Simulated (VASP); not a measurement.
# Cu (Fm-3m) in VASP: single point with r2SCAN+rVV10

Aim: the single point of Cu with r2SCAN+rVV10.

All numbers are computed with VASP 6.6.1; they aren't measurements. Logs are shortened: lines on timing, memory, paths and dates and some standing lists are left out, and cuts for length are marked.

## (1) The cell of the first run

Symmetry: Fm-3m, No. 225, cubic system. The conventional cell has a = 3.564 Å, b = 3.564 Å, c = 3.564 Å, α = 90.00°, β = 90.00°, γ = 90.00°. Within 3.3 Å of Cu (site symmetry m-3m) lie 12 Cu at 2.52 Å.

## (2) Single point, r2SCAN+rVV10

The input, POSCAR:

```
Cu
1.0
    0.0000000000      1.7817979469      1.7817979469
    1.7817979469      0.0000000000      1.7817979469
    1.7817979469      1.7817979469      0.0000000000
Cu
1
Direct
    0.0000000000      0.0000000000      0.0000000000
```

The input, INCAR.step1:

```
SYSTEM = Cu
  PREC = Accurate
  ENCUT = 660
  ISMEAR = 0
  SIGMA = 0.1
  LREAL = .False.
  LASPH = .True.
  NELM = 120
  NBANDS = 12
  GGA = PE
  ALGO = Normal
  EDIFF = 1E-5
  LWAVE = .True.
  LCHARG = .False.
  GGA_COMPAT = .False.
```

The input, INCAR.step2:

```
SYSTEM = Cu
  PREC = Accurate
  ENCUT = 660
  EDIFF = 1E-6
  ISMEAR = 0
  SIGMA = 0.1
  LREAL = .False.
  LASPH = .True.
  NELM = 120
  ALGO = Normal
  ISIF = 2
  LWAVE = .False.
  LCHARG = .False.
  METAGGA = R2SCAN
  LMIXTAU = .True.
  LUSE_VDW = .True.
  IVDW_NL = 2
  BPARAM = 11.95
  CPARAM = 0.0093
  NBANDS = 12
  ISTART = 1
  GGA_COMPAT = .False.
```

The input, KPOINTS:

```
Automatic mesh
0
Gamma
  20 20 20
  0 0 0
```

Potentials or basis: VASP PAW PBE potentials, release 64 (Cu).

Launch:

```bash
cat potpaw_PBE.64/Cu/POTCAR > POTCAR
cp INCAR.step1 INCAR
mpirun -np 1 vasp_std > vasp.out
cp INCAR.step2 INCAR
mpirun -np 1 vasp_std > vasp.out
```

OUTCAR:

```text
SYSTEM = Cu
   PREC = Accurate
   ENCUT = 660
   EDIFF = 1E-6
   ISMEAR = 0
   LREAL = .False.
   LASPH = .True.
   NELM = 120
   ISIF = 2
   METAGGA = R2SCAN
   IVDW_NL = 2
   BPARAM = 11.95
   ISTART = 1

 ion  position               nearest neighbor table
   1  0.000  0.000  0.000-

  LATTYP: Found a face centered cubic cell.
 ALAT       =     3.5635958938

  Lattice vectors:

 A1 = (   0.0000000000,   1.7817979469,   1.7817979469)
 A2 = (   1.7817979469,   0.0000000000,   1.7817979469)
 A3 = (   1.7817979469,   1.7817979469,   0.0000000000)

Analysis of symmetry for initial positions (statically):
=====================================================================
 Subroutine PRICEL returns:
 Original cell was already a primitive cell.

 Routine SETGRP: Setting up the symmetry group for a
 face centered cubic supercell.

 Subroutine GETGRP returns: Found 48 space group operations
 (whereof 48 operations were pure point group operations)
 out of a pool of 48 trial point group operations.

The static configuration has the point symmetry O_h .

Analysis of symmetry for dynamics (positions and initial velocities):
=====================================================================
 Subroutine PRICEL returns:
 Original cell was already a primitive cell.

 Routine SETGRP: Setting up the symmetry group for a
 face centered cubic supercell.

 Subroutine GETGRP returns: Found 48 space group operations
 (whereof 48 operations were pure point group operations)
 out of a pool of 48 trial point group operations.

The dynamic configuration has the point symmetry O_h .

 Subroutine INISYM returns: Found 48 space group operations
 (whereof 48 operations are pure point group operations),
 and found     1 'primitive' translations

----------------------------------------------------------------------------------------

                                     Primitive cell

  volume of cell :      11.3137

  direct lattice vectors                    reciprocal lattice vectors
     0.000000000  1.781797947  1.781797947    -0.280615432  0.280615432  0.280615432
     1.781797947  0.000000000  1.781797947     0.280615432 -0.280615432  0.280615432
     1.781797947  1.781797947  0.000000000     0.280615432  0.280615432 -0.280615432

  length of vectors
     2.519842822  2.519842822  2.519842822     0.486040185  0.486040185  0.486040185

  position of ions in fractional coordinates (direct lattice)
     0.000000000  0.000000000  0.000000000

  ion indices of the primitive-cell ions
   primitive index   ion index
                 1           1

----------------------------------------------------------------------------------------

 KPOINTS: Automatic mesh

Automatic generation of k-mesh.
 Grid dimensions read from file:
 generate k-points for:   20   20   20

 Generating k-lattice:

  Cartesian coordinates                     Fractional coordinates (reciprocal lattice)
    -0.014030772  0.014030772  0.014030772     0.050000000  0.000000000  0.000000000
     0.014030772 -0.014030772  0.014030772     0.000000000  0.050000000  0.000000000
     0.014030772  0.014030772 -0.014030772     0.000000000  0.000000000  0.050000000

  Length of vectors
     0.024302009  0.024302009  0.024302009

  Shift w.r.t. Gamma in fractional coordinates (k-lattice)
     0.000000000  0.000000000  0.000000000

 Subroutine IBZKPT returns following result:
 ===========================================

 Found    256 irreducible k-points:

 Following reciprocal coordinates:
            Coordinates               Weight
  0.000000  0.000000  0.000000      1.000000
  0.050000  0.000000  0.000000      8.000000
  0.100000  0.000000  0.000000      8.000000
  0.150000  0.000000  0.000000      8.000000
  0.200000  0.000000  0.000000      8.000000
  0.250000  0.000000  0.000000      8.000000
[... 16 lines left out ...]
 -0.400000  0.050000  0.000000     24.000000
 -0.350000  0.050000  0.000000     24.000000
 [... further k-points ...]
   k-points           NKPTS =    256   k-points in BZ     NKDIM =    256   number of bands    NBANDS=     12
   number of dos      NEDOS =    301   number of ions     NIONS =      1
   total plane-waves  NPLWV =  13824
   dimension x,y,z NGX =    24 NGY =   24 NGZ =   24
   dimension x,y,z NGXF=    48 NGYF=   48 NGZF=   48
   ions per type =               1
   NGX,Y,Z   is equivalent  to a cutoff of  15.83, 15.83, 15.83 a.u.
   NGXF,Y,Z  is equivalent  to a cutoff of  31.67, 31.67, 31.67 a.u.
 SYSTEM =  Cu
   PREC   = accura    normal or accurate (medium, high low for compatibility)
   ISTART =      1    job   : 0-new  1-cont  2-samecut
   ICHARG =      0    charge: 1-file 2-atom 10-const
   ISPIN  =      1    spin polarized calculation?
   LNONCOLLINEAR =      F non collinear calculations
   LSORBIT =      F    spin-orbit coupling
   LASPH  =      T    aspherical Exc in radial PAW
   ENCUT  =  660.0 eV  48.51 Ry    6.96 a.u.   5.28  5.28  5.28*2*pi/ulx,y,z
   NELM   =    120;   NELMIN=  2; NELMDL=  0     # of ELM steps
   EDIFF  = 0.1E-05   stopping-criterion for ELM
   LREAL  =      F    real-space projection
   EDIFFG = 0.1E-04   stopping-criterion for IOM
   NSW    =      0    number of steps for IOM
   IBRION =     -1    ionic relax: 0-MD 1-quasi-New 2-CG
   NFREE  =      0    steps in history (QN), initial steepest desc. (CG)
   ISIF   =      2    stress and relaxation
   ISYM   =      2    0-nonsym 1-usesym 2-fastsym
   POTIM  = 0.5000    time-step for ionic-motion
   TEBEG  =    0.0;   TEEND  =   0.0 temperature during run
   PSTRESS=    0.0 pullay stress
   NELECT =      11.0000    total number of electrons
   NUPDOWN=      -1.0000    fix difference up-down
   EMIN   =  10.00;   EMAX   =-10.00  energy-range for DOS
   EFERMI =   0.00;   METHOD = LEGACY
   ISMEAR =     0;   SIGMA  =   0.10  broadening in eV -4-tet -1-fermi 0-gaus
   EFERMI_NEDOS =   21; number of points for ismear=-14 and -15
   IALGO  =     38    algorithm
   IMIX   =      4    mixing-type and parameters
     AMIX     =   0.40;   BMIX     =  1.00
     AMIX_MAG =   1.60;   BMIX_MAG =  1.00
  volume/ion in A,a.u.               =      11.31        76.35
  Fermi-wavevector in a.u.,A,eV,Ry     =   1.621825  3.064804 35.787618  2.630316
  Thomas-Fermi vector in A             =   2.715538
   LORBIT       =      0    0 simple, 1 ext, 2 COOP (PROOUT), +10 PAW based schemes
   METAGGA = R2SCAN    functional components
   LHFCALC =     F    Hartree Fock is set to
   AEXX    =    0.0000 exact exchange contribution
   IVDW_NL    =     2    kernel type
   BPARAM     =11.9500
   IVDW    =     0    specifies the selected vdW correction
   LEPSILON=     F    determine dielectric tensor
   LRPA    =     F    only Hartree local field effects (RPA)
 non-spin polarized calculation
 Gauss-broadening in eV      SIGMA  =   0.10
  energy-cutoff  :      660.00
  volume of cell :       11.31
 maximum number of plane-waves:       448
 NGX is ok and might be reduce to    24

 number of electron      11.0000001 magnetization

 Free energy of the ion-electron system (eV)
  ---------------------------------------------------
  ext. energy  EPLUGINS =         0.00000000
  ---------------------------------------------------
  free energy    TOTEN  =       -10.53911504 eV

  energy without entropy =      -10.53793472  energy(sigma->0) =      -10.53852488

 E-fermi :   7.8860     XC(G=0): -14.0640

 val. band max:        7.8424309747   @ k =   0.4500   0.3000   0.0000
 cond. band min:       7.8873496820   @ k =   0.5000   0.2500   0.1000
 fundamental gap:      0.0449187073
 Fermi energy:         7.8859757954

 k-point     1 :       0.0000    0.0000    0.0000
  band No.  band energies     occupation
      1      -2.1090      2.00000
      2       4.6522      2.00000
      3       4.6522      2.00000
      4       4.6522      2.00000
      5       5.5261      2.00000
      6       5.5261      2.00000
      7      31.6469      0.00000
      8      35.0246      0.00000
      9      35.0246      0.00000
     10      35.0246      0.00000
     11      37.4512      0.00000
     12      37.4512      0.00000

 k-point     2 :       0.0500    0.0000    0.0000
  band No.  band energies     occupation
      1      -2.0112      2.00000
      2       4.6302      2.00000
      3       4.6711      2.00000
      4       4.6711      2.00000
      5       5.5183      2.00000
      6       5.5183      2.00000
      7      31.1951      0.00000
      8      33.6124      0.00000
      9      34.6804      0.00000
     10      34.6804      0.00000
     11      37.9287      0.00000
     12      37.9287      0.00000

 k-point     3 :       0.1000    0.0000    0.0000
  band No.  band energies     occupation
      1      -1.7207      2.00000
      2       4.5694      2.00000
      3       4.7217      2.00000
      4       4.7217      2.00000
      5       5.5011      2.00000
      6       5.5011      2.00000
      7      29.2690      0.00000
      8      32.6849      0.00000
      9      34.0356      0.00000
     10      34.0356      0.00000
     11      38.9329      0.00000
     12      38.9329      0.00000
[... 286 lines left out ...]
 k-point    23 :      -0.4000    0.0500    0.0000
  band No.  band energies     occupation
      1       2.3157      2.00000
      2       4.6107      2.00000
      3       4.6620      2.00000
      4       5.3937      2.00000
      5       6.0188      2.00000
      6       6.5097      2.00000
      7      13.8482      0.00000
      8      29.0690      0.00000
      9      31.1537      0.00000
     10      32.1366      0.00000
     11      34.9496      0.00000
     12      36.4385      0.00000

 k-point    24 :      -0.3500    0.0500    0.0000
  band No.  band energies     occupation
      1       1.9510      2.00000
      2       4.6671      2.00000
      3       4.7108      2.00000
      4       4.8349      2.00000
      5       5.8781      2.00000
      6       6.1841      2.00000
      7      15.7962      0.00000
      8      29.0392      0.00000
      9      31.5339      0.00000
     10      32.9217      0.00000
     11      35.0187      0.00000
     12      36.9241      0.00000

 [... further k-points ...]

------------------------ aborting loop because EDIFF is reached ----------------------------------------

  FORCE on cell =-STRESS in cart. coord.  units (eV):
  Direction    XX          YY          ZZ          XY          YZ          ZX
  --------------------------------------------------------------------------------------
  -------------------------------------------------------------------------------------
  Total        0.0352215      0.0352215      0.0352215     -0.0000000     -0.0000000      0.0000000
  in kB        4.9878408      4.9878408      4.9878408     -0.0000000     -0.0000000      0.0000000
  external PRESSURE =       4.9878408 kB  Pullay stress =       0.0000000 kB

 VOLUME and BASIS-vectors are now :
 -----------------------------------------------------------------------------
  energy-cutoff  :      660.00
  volume of cell :       11.31
      direct lattice vectors                 reciprocal lattice vectors
     0.000000000  1.781797947  1.781797947    -0.280615432  0.280615432  0.280615432
     1.781797947  0.000000000  1.781797947     0.280615432 -0.280615432  0.280615432
     1.781797947  1.781797947  0.000000000     0.280615432  0.280615432 -0.280615432

 POSITION                                       TOTAL-FORCE (eV/Angst)
 -----------------------------------------------------------------------------------
      0.00000      0.00000      0.00000         0.000000      0.000000     -0.000000
 -----------------------------------------------------------------------------------
    total drift:                               -0.000000      0.000000      0.000000

  FREE ENERGIE OF THE ION-ELECTRON SYSTEM (eV)
  ---------------------------------------------------
  free  energy   TOTEN  =       -10.5391150421 eV

  energy  without entropy=      -10.5379347232  energy(sigma->0) =      -10.53852488
```

Wall time 1.9 min (1 thread of Intel Xeon 8481C, shared host); peak memory 0.25 GiB.

What came out:

- Free energy: -10.5391 eV
- Pressure: 0.5 GPa
- Band gap on the k mesh: zero (an odd number of electrons rules out a gap without spin polarisation)

Caveat: the PAW data sets were made with another functional, which shifts forces and pressure a little.

The gap in the log of VASP goes by the Fermi energy; the results here count the filled bands.